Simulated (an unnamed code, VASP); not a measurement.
## RbHg: VASP beside the unnamed code

The input INCAR:

```
SYSTEM = RbHg
  PREC = Accurate
  ENCUT = 600
  EDIFF = 1E-7
  ISMEAR = 0
  SIGMA = 0.1
  LREAL = .False.
  LASPH = .True.
  NELM = 60
  ALGO = Fast
  ISIF = 3
  LWAVE = .False.
  LCHARG = .False.
  GGA = PE
  IBRION = 2
  NSW = 90
  EDIFFG = -0.04
```

Contents of KPOINTS:

```
regular mesh
0
Gamma
  4 4 4
  0 0 0
```

The input POSCAR:

```
RbHg
1.0
    3.0154737735     -3.3039631326      0.0000000000
    3.0154737735      3.3039631326      0.0000000000
    0.0000000000      0.0000000000      6.9372209138
Rb Hg
2 2
Direct
    0.7500000000      0.2500000000      0.7500000000
    0.2500000000      0.7500000000      0.2500000000
    0.7500000000      0.7500000000      0.0000000000
    0.2500000000      0.2500000000      0.0000000000
```

Input for the unnamed code:

```yaml
crystal:
  lattice:
    - [3.0154737735, -3.3039631326, 0.0]
    - [3.0154737735, 3.3039631326, 0.0]
    - [0.0, 0.0, 6.9372209138]
  atoms:
    - { symbol: Rb, position: [0.75, 0.25, 0.75] }
    - { symbol: Rb, position: [0.25, 0.75, 0.25] }
    - { symbol: Hg, position: [0.75, 0.75, 0.0] }
    - { symbol: Hg, position: [0.25, 0.25, 0.0] }
basis:
  ecutwfc: 420
kpoints:
  mp_grid: { grid: [4, 4, 4] }
hamiltonian:
  xc: pbe
scf:
  occupations: { method: gaussian, width: 0.1 }
  lower_state_search: "off"
output:
  forces: true
  stress: true
  eigenvalues: true
relax:
  adjacent_minimum: "off"
  f_tol: 0.04
  max_steps: 70
  cell: { stress_tol: 0.4 }
```

Alike in both runs: task relaxation of cell and atoms; functional PBE; k mesh 4 × 4 × 4; occupations gaussian, width 0.1 eV; no spin polarisation.

|  | VASP | unnamed code |
| --- | --- | --- |
| version | VASP 6.6.1 | unnamed code |
| potentials or method | VASP PAW PBE potentials, release 64 (Rb_sv, Hg) | scalar-relativistic, plane waves, PAW |
| plane-wave cutoff (eV) | 600 | 420 |
| valence electrons in the cell | 42 | 58 |

|  | VASP | unnamed code | unnamed code less VASP |
| --- | --- | --- | --- |
| gap on the k mesh at the Fermi level, each at its own relaxed structure (eV) | none | none | - |
| relaxed volume (Å³/atom) | 57.04 | 53.40 | -3.635 |
| relaxed length of the cell vector where the two differ most in proportion (Å) | 5.024 | 4.664 | -0.3598 |

A gap of «none» marks a metal or a gap that the smearing closes. One of these differences is far larger than is usual between the two programs; its cause wasn't traced. VASP's potentials hold 42 valence electrons a cell and the unnamed code's 58, so a difference there can come from the potentials and not from the codes.

Spin-orbit coupling is off throughout. Noted on VASP's run: the volume moved by over 15 %.

Run times:

- unnamed code: 109 s of wall time on 1 thread of an Intel Xeon Platinum 8259CL (Skylake/Cascade Lake), started by `dft run input.yaml --threads 1 --pin off --max-ram 2560MiB --backend cpu --events-out ev --progress --plain --runs-dir out`.

Each time is that of a single run on a host shared with other jobs, which can slow it. The unnamed code's time covers its whole relaxation, of 13 steps. The unnamed code was a development build.
